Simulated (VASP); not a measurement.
Wanted: the native input for a VASP 6.6.1 run.

```yaml
Task: single point
Functional: PBE
Potentials_or_basis: VASP PAW PBE potentials, release 64 (Al, N)
Cutoff: 520 eV
k_mesh: 9 × 9 × 1
Occupations: gaussian, width 0.1 eV
Spin: no spin polarisation
Dipole_correction: yes
Further_INCAR_settings: ALGO = Normal; EDIFF = 1e-07; NBANDS = 27
```

The structure of Al9N lies in POSCAR:

```
Al9N
1.0
    2.8535431553      0.0000000000      0.0000000000
   -1.4267715776      2.4712408633      0.0000000000
    0.0000000000      0.0000000000     34.2605581613
Al N
9 1
Direct
    0.3333333333      0.6666666666      0.1167523302
    0.0000000000      0.0000000000      0.1852090271
    0.6666666667      0.3333333334      0.2536657239
    0.0000000000      0.0000000000      0.3221224208
    0.3333333333      0.6666666666      0.3899858396
    0.0000000000      0.0000000000      0.4578168550
    0.6666666667      0.3333333334      0.5268325041
    0.0000000000      0.0000000000      0.5950901740
    0.3333333333      0.6666666666      0.6643370506
    0.6666666667      0.8333333334      0.7101707963
```

One way to write it, as run:

INCAR

```
SYSTEM = Al9N
PREC = Accurate ; ENCUT = 520
EDIFF = 1E-7 ; ISMEAR = 0
SIGMA = 0.1 ; LREAL = .FALSE.
LASPH = .TRUE. ; NELM = 60
ALGO = Normal ; ISIF = 2
LWAVE = .FALSE. ; LCHARG = .FALSE.
LDIPOL = .TRUE. ; IDIPOL = 3
DIPOL = 0.5 0.5 0.422 ; GGA = PE
NBANDS = 27
```

KPOINTS

```
regular mesh
0
G
  9 9 1
  0 0 0
```

Potentials or basis: VASP PAW PBE potentials, release 64 (Al, N).

Launch:

```bash
$ cat potpaw_PBE.64/Al/POTCAR potpaw_PBE.64/N/POTCAR > POTCAR
$ mpirun -np 1 vasp_std > vasp.out
```

It gave:

The largest force is 1.783 eV/Å. The band gap on the k mesh is zero (bands 16 and 17 overlap by 2.36 eV).

Wall time 16 min on 1 thread of Intel(R) Xeon(R) Platinum 8375C CPU @ 2.90GHz (Ice Lake), with other jobs on the host, peak memory 0.42 GiB.
